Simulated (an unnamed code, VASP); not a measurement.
Al2InN3 in VASP and in the unnamed code

The input INCAR:

```
ALGO = Normal
EDIFF = 1E-6
ENCUT = 520
GGA = PE
ISIF = 2
ISMEAR = 0
LASPH = True
LCHARG = True
LELF = True
LREAL = False
LVHAR = True
LWAVE = False
NBANDS = 26
NELM = 80
PREC = Accurate
SIGMA = 0.01
```

File KPOINTS:

```
k-points
0
Gamma
  9 9 4
```

Contents of POSCAR:

```
Al2InN3
1.0
    3.1879524297      0.0000000000      0.0000000000
   -1.5939762148      2.7608477902      0.0000000000
    0.0000000000      0.0000000000      7.9178420000
Al In N
2 1 3
Direct
    0.0000000000      0.0000000000     -0.0103618362
    0.6666666667      0.3333333333      0.6797713271
    0.3333333333      0.6666666667      0.3363810615
    0.6666666667      0.3333333333      0.9150980303
    0.3333333333      0.6666666667      0.6081832441
    0.0000000000      0.0000000000      0.2209281732
```

Input for the unnamed code:

```yaml
crystal:
  lattice:
    - [3.1879524297, 0.0, 0.0]
    - [-1.5939762148, 2.7608477902, 0.0]
    - [0.0, 0.0, 7.917842]
  atoms:
    - { symbol: Al, position: [0.0, 0.0, -0.0103618362] }
    - { symbol: Al, position: [0.6666666667, 0.3333333333, 0.6797713271] }
    - { symbol: In, position: [0.3333333333, 0.6666666667, 0.3363810615] }
    - { symbol: "N", position: [0.6666666667, 0.3333333333, 0.9150980303] }
    - { symbol: "N", position: [0.3333333333, 0.6666666667, 0.6081832441] }
    - { symbol: "N", position: [0.0, 0.0, 0.2209281732] }
kpoints:
  mp_grid: { grid: [9, 9, 4] }
hamiltonian:
  xc: pbe
scf:
  occupations: { method: fixed }
  n_extra_bands: 5
output:
  forces: true
  stress: true
  eigenvalues: true
```

Alike in both runs: task single point; functional PBE; k mesh 9 × 9 × 4; no spin polarisation.

|  | VASP | unnamed code |
| --- | --- | --- |
| version | VASP 6.6.1 | unnamed code |
| potentials or method | VASP PAW PBE potentials, release 64 (Al, In_d, N) | plane waves, PAW |
| plane-wave cutoff (eV) | 520 | 420 |
| occupations | gaussian, width 0.01 eV | fixed |
| valence electrons in the cell | 34 | 34 |

```tsv
	VASP	unnamed code	unnamed code less VASP
gap on the k mesh at the Fermi level (eV)	1.33	1.35	+0.023
pressure (GPa)	11.7	11.7	+0.06
traceless stress, the component that is largest in VASP (GPa)	0.53	0.52	-0.002
rms of the force components (eV/Å)	0.109	0.112	+0.0030
```

Atom by atom the forces differ by 0.009 eV/Å (rms over components).

Cost of the runs:

|  | VASP | unnamed code |
| --- | --- | --- |
| wall time | not given | 2.7 s |
| run on | 1 core | 2 threads |
| processor | Intel Xeon 6975P-C | Arm Neoverse V2 |
| launch command | `mpirun -np 1 vasp_std > vasp.out` | `dft run input.yaml --threads 2 --pin off --max-ram 3686MiB --backend cpu --events-out ev --progress --plain --runs-dir out` |

Each run was timed once on a host shared with other jobs, which can slow it. A time includes anything else that the run computed. The unnamed code was a development build.
